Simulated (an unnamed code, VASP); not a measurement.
BaTiO3: VASP beside the unnamed code

File INCAR:

```
SYSTEM = BaTiO3
PREC     = Accurate       ! precision mode
ENCUT    = 1340           ! plane-wave cutoff, eV
EDIFF    = 1E-6           ! SCF threshold, eV
ISMEAR   = 0              ! smearing method
SIGMA    = 0.05           ! smearing width, eV
LREAL    = .FALSE.        ! projectors in reciprocal space
LASPH    = .TRUE.         ! aspherical terms in the spheres
NELM     = 120            ! most SCF steps
ALGO     = Normal         ! electronic algorithm
ISIF     = 2              ! what is computed and relaxed
LWAVE    = .FALSE.        ! write WAVECAR
LCHARG   = .FALSE.        ! write CHGCAR
GGA      = PE             ! functional
NBANDS   = 28             ! bands
GGA_COMPAT= .FALSE.
```

KPOINTS

```
Automatic mesh
0
G
  6 6 6
  0 0 0
```

File POSCAR:

```
BaTiO3
1.0
    2.8630706910      1.6529946342      2.3563003940
   -2.8630706910      1.6529946342      2.3563003940
    0.0000000000     -3.3059892684      2.3563003940
Ba Ti O
1 1 3
Direct
    0.0332474609      0.0332474609      0.0332474609
    0.5191875227      0.5191875227      0.5191875227
    0.4883938465      0.4883938465      0.9777702638
    0.4883938465      0.9777702638      0.4883938465
    0.9777702638      0.4883938465      0.4883938465
```

Input for the unnamed code:

```yaml
crystal:
  lattice:
    - [2.863070691, 1.6529946342, 2.356300394]
    - [-2.863070691, 1.6529946342, 2.356300394]
    - [0.0, -3.3059892684, 2.356300394]
  atoms:
    - { symbol: Ba, position: [0.0332474609, 0.0332474609, 0.0332474609] }
    - { symbol: Ti, position: [0.5191875227, 0.5191875227, 0.5191875227] }
    - { symbol: O, position: [0.4883938465, 0.4883938465, 0.9777702638] }
    - { symbol: O, position: [0.4883938465, 0.9777702638, 0.4883938465] }
    - { symbol: O, position: [0.9777702638, 0.4883938465, 0.4883938465] }
basis:
  ecutwfc: 420
kpoints:
  mp_grid: { grid: [6, 6, 6] }
hamiltonian:
  xc: pbe
scf:
  occupations: { method: gaussian, width: 0.05 }
output:
  forces: true
  stress: true
  eigenvalues: true
```

Change from the starting cell: all Ba atoms moved -0.200 Å, as atom 1 towards its neighbour atom 2 (Ti) at 3.434 Å.

Alike in both runs: task single point; functional PBE; k mesh 6 × 6 × 6; occupations gaussian, width 0.05 eV; no spin polarisation.

```csv
,VASP,unnamed code
version,VASP 6.6.1,unnamed code
potentials or method,"VASP PAW PBE potentials, release 64 (Ba_sv, Ti_sv, O_h)","scalar-relativistic, plane waves, PAW"
plane-wave cutoff (eV),1340,420
valence electrons in the cell,40,40
```

The unnamed code gave:

| Property | Result |
| --- | --- |
| gap on the k mesh at the Fermi level (eV) | 2.62 |
| least direct gap on the mesh (eV) | 3.17 |
| pressure (GPa) | 1.6 |
| traceless stress, the component that is largest in VASP (GPa) | 1.40 |
| rms of the force components (eV/Å) | 0.355 |

**Question.** Which values does VASP return?

**Answer.** gap on the k mesh at the Fermi level (eV): 2.59; least direct gap on the mesh (eV): 3.15; pressure (GPa): 3.1; traceless stress, the component that is largest in VASP (GPa): 1.56; rms of the force components (eV/Å): 0.404.

Atom by atom the forces differ by 0.062 eV/Å (rms over components).

Neither program's run includes spin-orbit coupling.

Run times:

|  | VASP | unnamed code |
| --- | --- | --- |
| wall time | not given | 4.9 s |
| run on | 1 core | 1 thread |
| processor | Intel Xeon Platinum 8375C (Ice Lake) | Arm Neoverse V2 |
| launch command | `mpirun -np 1 vasp_std > vasp.out` | `dft run input.yaml --threads 1 --pin off --max-ram 2560MiB --backend cpu --events-out ev --progress --plain --runs-dir out` |

Each run was timed once on a host shared with other jobs, which can slow it. A run may also have computed things that aren't shown. The unnamed code was a development build. These times show the scale of the cost.
